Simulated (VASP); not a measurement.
Write the native input for VASP 6.6.1 that does the following.

| Quantity | Value |
| --- | --- |
| Task | single point |
| Functional | PBE |
| Potentials or basis | VASP PAW PBE potentials, release 64 (Mg, O) |
| Cutoff | 520 eV |
| k mesh | 6 × 6 × 1 |
| Occupations | gaussian, width 0.1 eV |
| Spin | no spin polarisation |
| Dipole correction | yes |
| Further INCAR settings | LREAL = Auto; ALGO = Normal; EDIFF = 1e-06; NBANDS = 33 |

The structure of Mg16O lies in POSCAR:

```
Mg16O
1.0
    6.4201385705      0.0000000000      0.0000000000
   -3.2100692852      5.5600030979      0.0000000000
    0.0000000000      0.0000000000     24.7147783802
Mg O
16 1
Direct
    0.3333333333      0.1666666667      0.1618464847
    0.3333333333      0.6666666667      0.1618464847
    0.8333333333      0.1666666667      0.1618464847
    0.8333333333      0.6666666667      0.1618464847
    0.1666666667      0.3333333333      0.2657906286
    0.1666666667      0.8333333333      0.2657906286
    0.6666666667      0.3333333333      0.2657906286
    0.6666666667      0.8333333333      0.2657906286
    0.3333333333      0.1666666667      0.3682830748
    0.3333333333      0.6666666667      0.3682830748
    0.8333333333      0.1666666667      0.3682830748
    0.8333333333      0.6666666667      0.3682830748
    0.1666666667      0.3333333333      0.4739989249
    0.1666666667      0.8333333333      0.4739989249
    0.6666666667      0.3333333333      0.4739989249
    0.6666666667      0.8333333333      0.4739989249
    0.5555555556     -0.0555555556      0.6006437991
```

One way to write it, as run:

INCAR

```
PREC = Accurate ; ENCUT = 520
EDIFF = 1E-6 ; ISMEAR = 0
SIGMA = 0.1 ; LREAL = Auto
LASPH = T ; NELM = 100
ALGO = Normal ; ISIF = 2
LWAVE = F ; LCHARG = F
LDIPOL = T ; IDIPOL = 3
DIPOL = 0.5 0.5 0.334 ; GGA = PE
NBANDS = 33
```

KPOINTS

```
Automatic mesh
0
Gamma
  6 6 1
```

Potentials or basis: VASP PAW PBE potentials, release 64 (Mg, O).

Run with:

```sh
$ cat potpaw_PBE.64/Mg/POTCAR potpaw_PBE.64/O/POTCAR > POTCAR
$ mpirun -np 1 vasp_std > vasp.out
```

It gave:

```json
{
 "Largest force": "1.629 eV/Å",
 "Band gap on the k mesh": "zero (bands 19 and 20 overlap by 0.51 eV)"
}
```

Run time: 11 min on 1 thread of Intel(R) Xeon(R) 6975P-C (Granite Rapids), with other jobs on the host, peak memory 0.94 GiB.
